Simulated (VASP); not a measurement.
# Ir (Fm-3m) in VASP: further runs

Ir is run at these levels: PBE; tasks: relaxation of cell and atoms, single point.

Program: VASP 6.6.1. These are calculated values, not measurements. Logs are shortened: lines on timing, memory, paths and dates and some standing lists are left out, and cuts for length are marked.

## 1. The cell of the first run

It takes space group Fm-3m (No. 225, cubic). Conventional cell: a = 3.877 Å, b = 3.877 Å, c = 3.877 Å, α = 90.00°, β = 90.00°, γ = 90.00°. Within 3.6 Å of Ir (site symmetry m-3m) lie 12 Ir at 2.74 Å.

## 2. Relaxation of cell and atoms, PBE

Input file INCAR:

```
PREC     = Accurate       # precision mode
ENCUT    = 600            # plane-wave cutoff, eV
EDIFF    = 1E-7           # SCF threshold, eV
ISMEAR   = 0              # smearing method
SIGMA    = 0.1            # smearing width, eV
LREAL    = F              # projectors in reciprocal space
LASPH    = T              # aspherical terms in the spheres
NELM     = 60             # most SCF steps
ALGO     = Normal         # electronic algorithm
ISIF     = 3              # what is computed and relaxed
LWAVE    = F              # write WAVECAR
LCHARG   = F              # write CHGCAR
GGA      = PE             # functional
IBRION   = 2              # ionic algorithm
NSW      = 80             # ionic steps
EDIFFG   = -0.01          # ionic threshold
```

Input file KPOINTS:

```
Automatic mesh
0
Gamma
  18 18 18
```

Input file POSCAR:

```
Ir
1.0
    0.0000000000      1.9384136824      1.9384136824
    1.9384136824      0.0000000000      1.9384136824
    1.9384136824      1.9384136824      0.0000000000
Ir
1
Direct
    0.0000000000      0.0000000000      0.0000000000
```

Potentials or basis: VASP PAW PBE potentials, release 64 (Ir).

On the command line:

```bash
$ cat potpaw_PBE.64/Ir/POTCAR > POTCAR
$ mpirun -np 1 vasp_std > vasp.out
```

OUTCAR:

```text
PREC = Accurate
   ENCUT = 600
   EDIFF = 1E-7
   ISMEAR = 0
   LREAL = F
   LASPH = T
   NELM = 60
   ISIF = 3
   GGA = PE
   IBRION = 2
   NSW = 80
   EDIFFG = -0.01

 ion  position               nearest neighbor table
   1  0.000  0.000  0.000-

  LATTYP: Found a face centered cubic cell.
 ALAT       =     3.8768273648

  Lattice vectors:

 A1 = (   0.0000000000,   1.9384136824,   1.9384136824)
 A2 = (   1.9384136824,   0.0000000000,   1.9384136824)
 A3 = (   1.9384136824,   1.9384136824,   0.0000000000)

Analysis of symmetry for initial positions (statically):
=====================================================================
 Subroutine PRICEL returns:
 Original cell was already a primitive cell.

 Routine SETGRP: Setting up the symmetry group for a
 face centered cubic supercell.

 Subroutine GETGRP returns: Found 48 space group operations
 (whereof 48 operations were pure point group operations)
 out of a pool of 48 trial point group operations.

The static configuration has the point symmetry O_h .

Analysis of symmetry for dynamics (positions and initial velocities):
=====================================================================
 Subroutine PRICEL returns:
 Original cell was already a primitive cell.

 Routine SETGRP: Setting up the symmetry group for a
 face centered cubic supercell.

 Subroutine GETGRP returns: Found 48 space group operations
 (whereof 48 operations were pure point group operations)
 out of a pool of 48 trial point group operations.

The dynamic configuration has the point symmetry O_h .

 Subroutine INISYM returns: Found 48 space group operations
 (whereof 48 operations are pure point group operations),
 and found     1 'primitive' translations

----------------------------------------------------------------------------------------

                                     Primitive cell

  volume of cell :      14.5670

  direct lattice vectors                    reciprocal lattice vectors
     0.000000000  1.938413682  1.938413682    -0.257942876  0.257942876  0.257942876
     1.938413682  0.000000000  1.938413682     0.257942876 -0.257942876  0.257942876
     1.938413682  1.938413682  0.000000000     0.257942876  0.257942876 -0.257942876

  length of vectors
     2.741330919  2.741330919  2.741330919     0.446770167  0.446770167  0.446770167

  position of ions in fractional coordinates (direct lattice)
     0.000000000  0.000000000  0.000000000

  ion indices of the primitive-cell ions
   primitive index   ion index
                 1           1

----------------------------------------------------------------------------------------

 KPOINTS: Automatic mesh

Automatic generation of k-mesh.
 Grid dimensions read from file:
 generate k-points for:   18   18   18

 Generating k-lattice:

  Cartesian coordinates                     Fractional coordinates (reciprocal lattice)
    -0.014330160  0.014330160  0.014330160     0.055555556  0.000000000  0.000000000
     0.014330160 -0.014330160  0.014330160     0.000000000  0.055555556  0.000000000
     0.014330160  0.014330160 -0.014330160     0.000000000  0.000000000  0.055555556

  Length of vectors
     0.024820565  0.024820565  0.024820565

  Shift w.r.t. Gamma in fractional coordinates (k-lattice)
     0.000000000  0.000000000  0.000000000

 Subroutine IBZKPT returns following result:
 ===========================================

 Found    195 irreducible k-points:

 Following reciprocal coordinates:
            Coordinates               Weight
  0.000000  0.000000  0.000000      1.000000
  0.055556  0.000000  0.000000      8.000000
  0.111111  0.000000  0.000000      8.000000
  0.166667  0.000000  0.000000      8.000000
  0.222222  0.000000  0.000000      8.000000
  0.277778  0.000000  0.000000      8.000000
[... 16 lines left out ...]
 -0.277778  0.055556  0.000000     24.000000
 -0.222222  0.055556  0.000000     24.000000
 [... further k-points ...]
   k-points           NKPTS =    195   k-points in BZ     NKDIM =    195   number of bands    NBANDS=      8
   number of dos      NEDOS =    301   number of ions     NIONS =      1
   total plane-waves  NPLWV =  13824
   dimension x,y,z NGX =    24 NGY =   24 NGZ =   24
   dimension x,y,z NGXF=    48 NGYF=   48 NGZF=   48
   ions per type =               1
   NGX,Y,Z   is equivalent  to a cutoff of  14.55, 14.55, 14.55 a.u.
   NGXF,Y,Z  is equivalent  to a cutoff of  29.11, 29.11, 29.11 a.u.
 SYSTEM =  unknown system
   PREC   = accura    normal or accurate (medium, high low for compatibility)
   ISTART =      0    job   : 0-new  1-cont  2-samecut
   ICHARG =      2    charge: 1-file 2-atom 10-const
   ISPIN  =      1    spin polarized calculation?
   LNONCOLLINEAR =      F non collinear calculations
   LSORBIT =      F    spin-orbit coupling
   LASPH  =      T    aspherical Exc in radial PAW
   ENCUT  =  600.0 eV  44.10 Ry    6.64 a.u.   5.48  5.48  5.48*2*pi/ulx,y,z
   NELM   =     60;   NELMIN=  2; NELMDL= -5     # of ELM steps
   EDIFF  = 0.1E-06   stopping-criterion for ELM
   LREAL  =      F    real-space projection
   EDIFFG = -.1E-01   stopping-criterion for IOM
   NSW    =     80    number of steps for IOM
   IBRION =      2    ionic relax: 0-MD 1-quasi-New 2-CG
   NFREE  =      1    steps in history (QN), initial steepest desc. (CG)
   ISIF   =      3    stress and relaxation
   ISYM   =      2    0-nonsym 1-usesym 2-fastsym
   POTIM  = 0.5000    time-step for ionic-motion
   TEBEG  =    0.0;   TEEND  =   0.0 temperature during run
   PSTRESS=    0.0 pullay stress
   NELECT =       9.0000    total number of electrons
   NUPDOWN=      -1.0000    fix difference up-down
   EMIN   =  10.00;   EMAX   =-10.00  energy-range for DOS
   EFERMI =   0.00;   METHOD = LEGACY
   ISMEAR =     0;   SIGMA  =   0.10  broadening in eV -4-tet -1-fermi 0-gaus
   EFERMI_NEDOS =   21; number of points for ismear=-14 and -15
   IALGO  =     38    algorithm
   IMIX   =      4    mixing-type and parameters
     AMIX     =   0.40;   BMIX     =  1.00
     AMIX_MAG =   1.60;   BMIX_MAG =  1.00
  volume/ion in A,a.u.               =      14.57        98.30
  Fermi-wavevector in a.u.,A,eV,Ry     =   1.394331  2.634903 26.451886  1.944159
  Thomas-Fermi vector in A             =   2.517890
   LORBIT       =      0    0 simple, 1 ext, 2 COOP (PROOUT), +10 PAW based schemes
   GGA     = PE    functional components
   LHFCALC =     F    Hartree Fock is set to
   AEXX    =    0.0000 exact exchange contribution
   IVDW    =     0    specifies the selected vdW correction
   LEPSILON=     F    determine dielectric tensor
   LRPA    =     F    only Hartree local field effects (RPA)
 conjugate gradient relaxation of ions
 non-spin polarized calculation
 Gauss-broadening in eV      SIGMA  =   0.10
  energy-cutoff  :      600.00
  volume of cell :       14.57
 maximum number of plane-waves:       531
 NGX is ok and might be reduce to    24
   NGX = 11   NGY = 11   NGZ = 11

--------------------------------------- Ionic step        1  -------------------------------------------

 number of electron       9.0000000 magnetization

 Free energy of the ion-electron system (eV)
  ---------------------------------------------------
  ext. energy  EPLUGINS =         0.00000000
  ---------------------------------------------------
  free energy    TOTEN  =        -8.85384882 eV

  energy without entropy =       -8.84843543  energy(sigma->0) =       -8.85114213

------------------------ aborting loop because EDIFF is reached ----------------------------------------

  FORCE on cell =-STRESS in cart. coord.  units (eV):
  Direction    XX          YY          ZZ          XY          YZ          ZX
  --------------------------------------------------------------------------------------
  -------------------------------------------------------------------------------------
  Total       -0.0991170     -0.0991170     -0.0991170      0.0000000      0.0000000      0.0000000
  in kB      -10.9015781    -10.9015781    -10.9015781      0.0000000      0.0000000      0.0000000
  external PRESSURE =     -10.9015781 kB  Pullay stress =       0.0000000 kB
[... 20 lines left out ...]
  energy  without entropy=       -8.8484354344  energy(sigma->0) =       -8.85114213

--------------------------------------- Ionic step        2  -------------------------------------------

 number of electron       9.0000000 magnetization

 E-fermi :  10.1825     XC(G=0): -13.8995

 val. band max:       10.1789959133   @ k =   0.5000   0.2222   0.1111
 cond. band min:      10.1874843857   @ k =   0.3333   0.1111   0.0556
 fundamental gap:      0.0084884724
 Fermi energy:        10.1824599641

 k-point     1 :       0.0000    0.0000    0.0000
  band No.  band energies     occupation
      1      -0.8099      2.00000
      2       6.3516      2.00000
      3       6.3516      2.00000
      4       6.3516      2.00000
      5       8.9774      2.00000
      6       8.9774      2.00000
      7      24.5040      0.00000
      8      30.0019      0.00000
[... 285 lines left out ...]
  energy  without entropy=       -8.8467506377  energy(sigma->0) =       -8.84938091

--------------------------------------- Ionic step        3  -------------------------------------------

 number of electron       9.0000000 magnetization

 Free energy of the ion-electron system (eV)
  ---------------------------------------------------
  ext. energy  EPLUGINS =         0.00000000
  ---------------------------------------------------
  free energy    TOTEN  =        -8.85401083 eV

  energy without entropy =       -8.84863173  energy(sigma->0) =       -8.85132128

 E-fermi :   9.9897     XC(G=0): -13.8332

 val. band max:        9.9871020747   @ k =   0.5000   0.2222   0.1111
 cond. band min:       9.9940346260   @ k =   0.3333   0.1111   0.0556
 fundamental gap:      0.0069325513
 Fermi energy:         9.9897016657

 k-point     1 :       0.0000    0.0000    0.0000
  band No.  band energies     occupation
      1      -0.8812      2.00000
      2       6.2254      2.00000
      3       6.2254      2.00000
      4       6.2254      2.00000
      5       8.8045      2.00000
      6       8.8045      2.00000
      7      24.3337      0.00000
      8      29.7653      0.00000
[... 281 lines left out ...]
  FREE ENERGIE OF THE ION-ELECTRON SYSTEM (eV)
  ---------------------------------------------------
  free  energy   TOTEN  =        -8.8540108277 eV

  energy  without entropy=       -8.8486317337  energy(sigma->0) =       -8.85132128

 reached required accuracy - stopping structural energy minimisation
```

Wall time 20 s (1 thread of Intel Xeon 6975P-C (Granite Rapids), shared host); peak memory 0.17 GiB.

What came out:

```yaml
Free_energy: -8.8540 eV
Relaxed_volume: 14.52 Å³/atom
Relaxed_cell: a = 2.738 Å, b = 2.738 Å, c = 2.738 Å, α = 60.00°, β = 60.00°, γ = 60.00°
Space_group_after_relaxing_to_0.05_Å: Fm-3m (No. 225)
Energy_gained_by_relaxing: 0.2 meV/atom
Ionic_steps: 3
Pressure_after_relaxing: 0.0 GPa
```

Step by step:
```tsv
step	energy change (eV)	largest force (eV/Å)	pressure (GPa)	volume (Å³)
1	0.0000	0.0000	-1.09	14.57
2	0.0018	0.0000	4.04	14.36
3	-0.0002	0.0000	0.01	14.52
```

Final structure:
```
Ir
1.0
     0.00000    1.93635    1.93635
     1.93635    0.00000    1.93635
     1.93635    1.93635    0.00000
Ir
1
Direct
  0.00000 0.00000 0.00000
```

Caveat: spin-orbit coupling is left out, which moves the levels of the heavy elements.

## 3. Single point, PBE

This run uses another cell than the first one, of 14.50 Å³/atom, 0.995 times its volume.

Input file INCAR:

```
SYSTEM = Ir
PREC = Accurate
ENCUT = 520
EDIFF = 1E-6
ISMEAR = 0
SIGMA = 0.1
LREAL = .False.
LASPH = .True.
NELM = 100
ALGO = Normal
ISIF = 2
LWAVE = .False.
LCHARG = .False.
GGA = PE
NBANDS = 10
```

Input file KPOINTS:

```
Automatic mesh
0
Gamma
  18 18 18
  0 0 0
```

Input file POSCAR:

```
Ir
1.0
    0.0000000000      1.9353421163      1.9353421163
    1.9353421163      0.0000000000      1.9353421163
    1.9353421163      1.9353421163      0.0000000000
Ir
1
Direct
    0.0000000000      0.0000000000      0.0000000000
```

Potentials or basis: VASP PAW PBE potentials, release 64 (Ir).

On the command line:

```bash
$ cat potpaw_PBE.64/Ir/POTCAR > POTCAR
$ mpirun -np 1 vasp_std > vasp.out
```

It took 16 s on 1 thread of Intel Xeon Platinum 8375C at 2.90GHz (Ice Lake), shared host; peak memory 0.15 GiB.

The run converged. Its results:

* Free energy: -8.8538 eV
* Pressure: 0.5 GPa

Levels at points of the mesh, in eV from the Fermi level:
| k point | band 1 | band 2 | band 3 | band 4 | band 5 | band 6 | band 7 | band 8 |
| --- | --- | --- | --- | --- | --- | --- | --- | --- |
| (0.00, 0.00, 0.00) | -10.89 | -3.77 | -3.77 | -3.77 | -1.19 | -1.19 | 14.34 | 19.78 |
| (0.50, 0.00, 0.00) | -7.87 | -3.87 | -3.87 | -0.73 | 0.82 | 0.82 | 6.99 | 13.88 |
| (0.50, 0.50, 0.00) | -7.66 | -7.11 | 0.79 | 1.38 | 1.38 | 1.67 | 10.15 | 11.56 |

Caveat: spin-orbit coupling is left out, which moves the levels of the heavy elements.
